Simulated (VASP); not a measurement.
# Cu: single point with LDA

Crystal: Cu.

```xyz
1
Lattice="-1.3883 1.3883 1.3043 1.3883 -1.3883 1.3043 1.3883 1.3883 -1.3043" Properties=species:S:1:pos:R:3 pbc="T T T"
Cu    0.0000    0.0000    0.0000
```

* Program: VASP 6.6.1
* Task: single point
* Functional: LDA
* Potentials or basis: VASP PAW LDA potentials, release 64 (Cu)
* Cutoff: 520 eV
* k mesh: 24 × 24 × 24
* Occupations: gaussian, width 0.15 eV
* Spin: no spin polarisation
* Dipole correction: no
* Further INCAR settings: ALGO = Normal; EDIFF = 1e-07; NBANDS = 12

```
Pressure               : 20.1 GPa
Band gap on the k mesh : zero (an odd number of electrons rules out a gap without spin polarisation)
```

Stress tensor (GPa, compression positive):
```
19.82  0.00  0.00
 0.00 19.82  0.00
 0.00  0.00 20.51
```

Levels at points of the mesh, in eV from the Fermi level:
| k point | band 2 | band 3 | band 4 | band 5 | band 6 | band 7 | band 8 | band 9 | band 10 | band 11 |
| --- | --- | --- | --- | --- | --- | --- | --- | --- | --- | --- |
| (0.00, 0.00, 0.00) | -3.95 | -3.63 | -3.63 | -2.64 | -2.30 | 25.97 | 25.97 | 27.75 | 30.91 | 31.31 |
| (0.50, 0.00, 0.00) | -4.79 | -2.48 | -2.15 | -1.51 | -0.84 | 5.52 | 18.28 | 18.84 | 22.93 | 26.70 |
| (0.50, 0.50, 0.00) | -4.40 | -2.73 | -2.39 | -1.54 | -1.38 | 4.76 | 19.98 | 20.93 | 24.57 | 28.17 |
| (0.50, 0.50, 0.50) | -5.68 | -1.75 | -1.75 | -1.67 | 8.01 | 8.01 | 10.67 | 14.29 | 15.25 | 19.32 |

Run time: 40 s on 1 thread of Intel(R) Xeon(R) 6975P-C (Granite Rapids), on a shared host, peak memory 0.22 GiB.

Caveat: the cell stands under pressure.
